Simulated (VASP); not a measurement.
# MgO (Fm-3m) in VASP: further runs

Runs on MgO. Level: PBE. Tasks: single point, relaxation of cell and atoms.

All numbers are computed with VASP 6.6.1; they aren't measurements. Logs are shortened: lines on timing, memory, paths and dates and some standing lists are left out, and cuts for length are marked.

**1. The cell of the first run**

It takes space group Fm-3m (No. 225, cubic). The conventional cell has a = 4.226 Å, b = 4.226 Å, c = 4.226 Å, α = 90.00°, β = 90.00°, γ = 90.00°. Mg (site symmetry m-3m) has 6 O at 2.11 Å within 2.8 Å. O (site symmetry m-3m) has 6 Mg at 2.11 Å within 2.8 Å.

**2. Single point, PBE**

INCAR reads:

```
SYSTEM = MgO
  PREC = Accurate
  ENCUT = 840
  EDIFF = 1E-6
  ISMEAR = 0
  SIGMA = 0.01
  LREAL = .FALSE.
  LASPH = .TRUE.
  NELM = 120
  ALGO = Normal
  ISIF = 2
  LWAVE = .FALSE.
  LCHARG = .FALSE.
  GGA = PE
  NBANDS = 15
  GGA_COMPAT = .FALSE.
```

KPOINTS reads:

```
regular mesh
0
G
  10 10 10
  0 0 0
```

POSCAR reads:

```
MgO
1.0
    0.0000000000      2.1132307038      2.1132307038
    2.1132307038      0.0000000000      2.1132307038
    2.1132307038      2.1132307038      0.0000000000
Mg O
1 1
Direct
    0.0000000000      0.0000000000      0.0000000000
    0.5000000000      0.5000000000      0.5000000000
```

Potentials or basis: VASP PAW PBE potentials, release 64 (Mg_sv, O).

Launch:

```
$ cat potpaw_PBE.64/Mg_sv/POTCAR potpaw_PBE.64/O/POTCAR > POTCAR
$ mpirun -np 1 vasp_std > vasp.out
```

OUTCAR:

```text
SYSTEM = MgO
   PREC = Accurate
   ENCUT = 840
   EDIFF = 1E-6
   ISMEAR = 0
   LREAL = .FALSE.
   LASPH = .TRUE.
   NELM = 120
   ISIF = 2
   GGA = PE

 ion  position               nearest neighbor table
   1  0.000  0.000  0.000-   2 2.11   2 2.11   2 2.11   2 2.11   2 2.11   2 2.11
   2  0.500  0.500  0.500-   1 2.11   1 2.11   1 2.11   1 2.11   1 2.11   1 2.11

  LATTYP: Found a face centered cubic cell.
 ALAT       =     4.2264614076

  Lattice vectors:

 A1 = (   0.0000000000,   2.1132307038,   2.1132307038)
 A2 = (   2.1132307038,   0.0000000000,   2.1132307038)
 A3 = (   2.1132307038,   2.1132307038,   0.0000000000)

Analysis of symmetry for initial positions (statically):
=====================================================================
 Subroutine PRICEL returns:
 Original cell was already a primitive cell.

 Routine SETGRP: Setting up the symmetry group for a
 face centered cubic supercell.

 Subroutine GETGRP returns: Found 48 space group operations
 (whereof 48 operations were pure point group operations)
 out of a pool of 48 trial point group operations.

The static configuration has the point symmetry O_h .

Analysis of symmetry for dynamics (positions and initial velocities):
=====================================================================
 Subroutine PRICEL returns:
 Original cell was already a primitive cell.

 Routine SETGRP: Setting up the symmetry group for a
 face centered cubic supercell.

 Subroutine GETGRP returns: Found 48 space group operations
 (whereof 48 operations were pure point group operations)
 out of a pool of 48 trial point group operations.

The dynamic configuration has the point symmetry O_h .

 Subroutine INISYM returns: Found 48 space group operations
 (whereof 48 operations are pure point group operations),
 and found     1 'primitive' translations

----------------------------------------------------------------------------------------

                                     Primitive cell

  volume of cell :      18.8743

  direct lattice vectors                    reciprocal lattice vectors
     0.000000000  2.113230704  2.113230704    -0.236604550  0.236604550  0.236604550
     2.113230704  0.000000000  2.113230704     0.236604550 -0.236604550  0.236604550
     2.113230704  2.113230704  0.000000000     0.236604550  0.236604550 -0.236604550

  length of vectors
     2.988559522  2.988559522  2.988559522     0.409811102  0.409811102  0.409811102

  position of ions in fractional coordinates (direct lattice)
     0.000000000  0.000000000  0.000000000
     0.500000000  0.500000000  0.500000000

  ion indices of the primitive-cell ions
   primitive index   ion index
                 1           1
                 2           2

----------------------------------------------------------------------------------------
[... 87 lines left out ...]
   IALGO  =     38    algorithm
   IMIX   =      4    mixing-type and parameters
     AMIX     =   0.40;   BMIX     =  1.00
     AMIX_MAG =   1.60;   BMIX_MAG =  1.00
  volume/ion in A,a.u.               =       9.44        63.69
  Fermi-wavevector in a.u.,A,eV,Ry     =   1.549380  2.927903 32.661847  2.400578
  Thomas-Fermi vector in A             =   2.654195
   LORBIT       =      0    0 simple, 1 ext, 2 COOP (PROOUT), +10 PAW based schemes
   GGA     = PE    functional components
   LHFCALC =     F    Hartree Fock is set to
   AEXX    =    0.0000 exact exchange contribution
   IVDW    =     0    specifies the selected vdW correction
   LEPSILON=     F    determine dielectric tensor
   LRPA    =     F    only Hartree local field effects (RPA)
 non-spin polarized calculation
 Gauss-broadening in eV      SIGMA  =   0.01
  energy-cutoff  :      840.00
  volume of cell :       18.87
 maximum number of plane-waves:      1056
   NGX = 15   NGY = 15   NGZ = 15

 number of electron      15.9999996 magnetization

 Free energy of the ion-electron system (eV)
  ---------------------------------------------------
  ext. energy  EPLUGINS =         0.00000000
  ---------------------------------------------------
  free energy    TOTEN  =       -11.88010133 eV

  energy without entropy =      -11.88010133  energy(sigma->0) =      -11.88010133

 E-fermi :   2.9149     XC(G=0): -11.3397

 val. band max:        2.8422720715   @ k =   0.0000   0.0000   0.0000
 cond. band min:       7.4832924330   @ k =   0.0000   0.0000   0.0000
 fundamental gap:      4.6410203615
 Fermi energy:         2.9149368299

 k-point     1 :       0.0000    0.0000    0.0000
  band No.  band energies     occupation
      1     -69.4613      2.00000
      2     -36.1873      2.00000
      3     -36.1873      2.00000
      4     -36.1873      2.00000
      5     -14.3545      2.00000
      6       2.8423      2.00000
      7       2.8423      2.00000
      8       2.8423      2.00000
      9       7.4833      0.00000
     10      18.5900      0.00000
     11      18.5900      0.00000
     12      18.5900      0.00000
     13      22.4759      0.00000
     14      24.2453      0.00000
[... 401 lines left out ...]
      2     -36.2459      2.00000
      3     -36.2109      2.00000
      4     -36.2085      2.00000
      5     -13.1370      2.00000
      6      -0.6839      2.00000
      7       1.5609      2.00000
      8       1.7761      2.00000
      9      12.3321      0.00000
     10      12.9933      0.00000
     11      16.3578      0.00000
     12      20.9049      0.00000
     13      21.1083      0.00000
     14      27.6101      0.00000
     15      29.6351      0.00000

 [... further k-points ...]

------------------------ aborting loop because EDIFF is reached ----------------------------------------

  FORCE on cell =-STRESS in cart. coord.  units (eV):
  Direction    XX          YY          ZZ          XY          YZ          ZX
  --------------------------------------------------------------------------------------
  -------------------------------------------------------------------------------------
  Total        0.3619752      0.3619752      0.3619752      0.0000000      0.0000000      0.0000000
  in kB       30.7268975     30.7268975     30.7268975      0.0000000      0.0000000      0.0000000
  external PRESSURE =      30.7268975 kB  Pullay stress =       0.0000000 kB

 VOLUME and BASIS-vectors are now :
 -----------------------------------------------------------------------------
  energy-cutoff  :      840.00
  volume of cell :       18.87
      direct lattice vectors                 reciprocal lattice vectors
     0.000000000  2.113230704  2.113230704    -0.236604550  0.236604550  0.236604550
     2.113230704  0.000000000  2.113230704     0.236604550 -0.236604550  0.236604550
     2.113230704  2.113230704  0.000000000     0.236604550  0.236604550 -0.236604550

 POSITION                                       TOTAL-FORCE (eV/Angst)
 -----------------------------------------------------------------------------------
      0.00000      0.00000      0.00000        -0.000000      0.000000     -0.000000
      2.11323      2.11323      2.11323         0.000000     -0.000000      0.000000
 -----------------------------------------------------------------------------------
    total drift:                                0.000000      0.000000      0.000000

  FREE ENERGIE OF THE ION-ELECTRON SYSTEM (eV)
  ---------------------------------------------------
  free  energy   TOTEN  =       -11.8801013314 eV

  energy  without entropy=      -11.8801013314  energy(sigma->0) =      -11.88010133
```

OSZICAR:

```text
N       E                     dE             d eps       ncg     rms          rms(c)
DAV:   1     0.164380098478E+03    0.16438E+03   -0.13682E+04  1410   0.178E+03
DAV:   2    -0.757363850138E+01   -0.17195E+03   -0.16260E+03  1732   0.438E+02
DAV:   3    -0.134001089525E+02   -0.58265E+01   -0.57994E+01  1776   0.786E+01
DAV:   4    -0.134804983951E+02   -0.80389E-01   -0.80383E-01  1662   0.910E+00
DAV:   5    -0.134820384720E+02   -0.15401E-02   -0.15401E-02  1804   0.104E+00    0.861E+00
DAV:   6    -0.119024430384E+02    0.15796E+01   -0.25882E+00  1522   0.148E+01    0.283E+00
DAV:   7    -0.118911075185E+02    0.11336E-01   -0.14833E-01  1676   0.346E+00    0.173E+00
DAV:   8    -0.118813306458E+02    0.97769E-02   -0.40043E-02  1746   0.227E+00    0.361E-01
DAV:   9    -0.118799128666E+02    0.14178E-02   -0.41049E-03  1613   0.592E-01    0.101E-01
DAV:  10    -0.118801110044E+02   -0.19814E-03   -0.30354E-04  1697   0.190E-01    0.486E-02
DAV:  11    -0.118801011771E+02    0.98272E-05   -0.27091E-05  1774   0.517E-02    0.621E-03
DAV:  12    -0.118801013314E+02   -0.15423E-06   -0.58920E-07  1300   0.109E-02
   1 F= -.11880101E+02 E0= -.11880101E+02  d E =-.198159E-27
```

It took 23 s on 1 thread of Intel Xeon Platinum 8375C at 2.90GHz (Ice Lake), shared host; peak memory 0.16 GiB.

What came out:

```
Free energy            : -11.8801 eV
Pressure               : 3.1 GPa
Band gap on the k mesh : 4.64 eV
```

Levels at points of the mesh, in eV from the valence-band top:
```tsv
k point	band 6	band 7	band 8	band 9	band 10	band 11
(0.00, 0.00, 0.00)	0.00	0.00	0.00	4.64	15.75	15.75
(0.50, 0.00, 0.00)	-4.56	-0.64	-0.64	7.84	12.50	16.23
(0.50, 0.50, 0.00)	-4.01	-1.33	-1.33	9.11	9.89	12.99
```

Caveat: the cell stands under pressure.

**3. Single point, PBE**

This run uses another cell than the first one, of 9.69 Å³/atom.

INCAR reads:

```
SYSTEM = MgO
PREC = Accurate ; ENCUT = 600
EDIFF = 1E-6 ; ISMEAR = 0
SIGMA = 0.01 ; LREAL = .False.
LASPH = .True. ; NELM = 120
ALGO = Normal ; ISIF = 2
LWAVE = .False. ; LCHARG = .False.
GGA = PE ; NBANDS = 11
GGA_COMPAT = .False.
```

KPOINTS reads:

```
Automatic mesh
0
Gamma
  10 10 10
  0 0 0
```

POSCAR reads:

```
MgO
1.0
    0.0000000000      2.1317250299      2.1317250299
    2.1317250299      0.0000000000      2.1317250299
    2.1317250299      2.1317250299      0.0000000000
Mg O
1 1
Direct
    0.0000000000      0.0000000000      0.0000000000
    0.5000000000      0.5000000000      0.5000000000
```

Potentials or basis: VASP PAW PBE potentials, release 64 (Mg, O).

Launch:

```
$ cat potpaw_PBE.64/Mg/POTCAR potpaw_PBE.64/O/POTCAR > POTCAR
$ mpirun -np 1 vasp_std > vasp.out
```

Wall time 10 s (1 thread of Intel Xeon Platinum 8259CL at 2.50GHz (Skylake/Cascade Lake), shared host); peak memory 0.14 GiB.

Results (log left out):

```
Free energy            : -11.9139 eV
Pressure               : -2.0 GPa
Band gap on the k mesh : 4.38 eV
```

Levels at points of the mesh, in eV from the valence-band top:
| k point | band 2 | band 3 | band 4 | band 5 | band 6 | band 7 |
| --- | --- | --- | --- | --- | --- | --- |
| (0.00, 0.00, 0.00) | 0.00 | 0.00 | 0.00 | 4.38 | 15.59 | 15.59 |
| (0.50, 0.00, 0.00) | -4.46 | -0.61 | -0.61 | 7.67 | 12.19 | 15.94 |
| (0.50, 0.50, 0.00) | -3.94 | -1.30 | -1.30 | 9.08 | 9.58 | 12.72 |

(Continued in part 2 of 2.)
